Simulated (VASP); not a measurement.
Wanted: the native input for a VASP 6.6.1 run.

```
Task                   : single point
Functional             : PBE
Potentials or basis    : VASP PAW PBE potentials, release 64 (Mo_sv)
Cutoff                 : 500 eV
k mesh                 : 18 × 18 × 18
Occupations            : methfessel-paxton, width 0.2 eV
Spin                   : no spin polarisation
Dipole correction      : no
Further INCAR settings : ALGO = Normal; EDIFF = 1e-06; NBANDS = 13
```

The structure of Mo lies in POSCAR:

```
Mo
1.0
   -1.5958823289      1.5958823289      1.5958823289
    1.5958823289     -1.5958823289      1.5958823289
    1.5958823289      1.5958823289     -1.5958823289
Mo
1
Direct
    0.0000000000      0.0000000000      0.0000000000
```

The input as run:

INCAR

```
SYSTEM = Mo
  ALGO = Normal
  EDIFF = 1E-6
  ENCUT = 500
  GGA = PE
  GGA_COMPAT = .False.
  ISIF = 2
  ISMEAR = 1
  LASPH = .True.
  LCHARG = .True.
  LELF = .True.
  LREAL = .False.
  LVHAR = .True.
  LWAVE = .False.
  NBANDS = 13
  NELM = 120
  PREC = Accurate
  SIGMA = 0.2
```

KPOINTS

```
k-points
0
Gamma
  18 18 18
  0 0 0
```

Potentials or basis: VASP PAW PBE potentials, release 64 (Mo_sv).

Run with:

```sh
$ cat potpaw_PBE.64/Mo_sv/POTCAR > POTCAR
$ mpirun -np 1 vasp_std > vasp.out
```

Results of the run:

```json
{
  "Pressure": "-6.7 GPa",
  "Band gap on the k mesh": "zero (bands 7 and 8 overlap by 5.05 eV)"
}
```

Caveat: the cell stands under tension.

Run time: 23 s on 1 thread of Intel Xeon 8481C (shared host), peak memory 0.15 GiB.
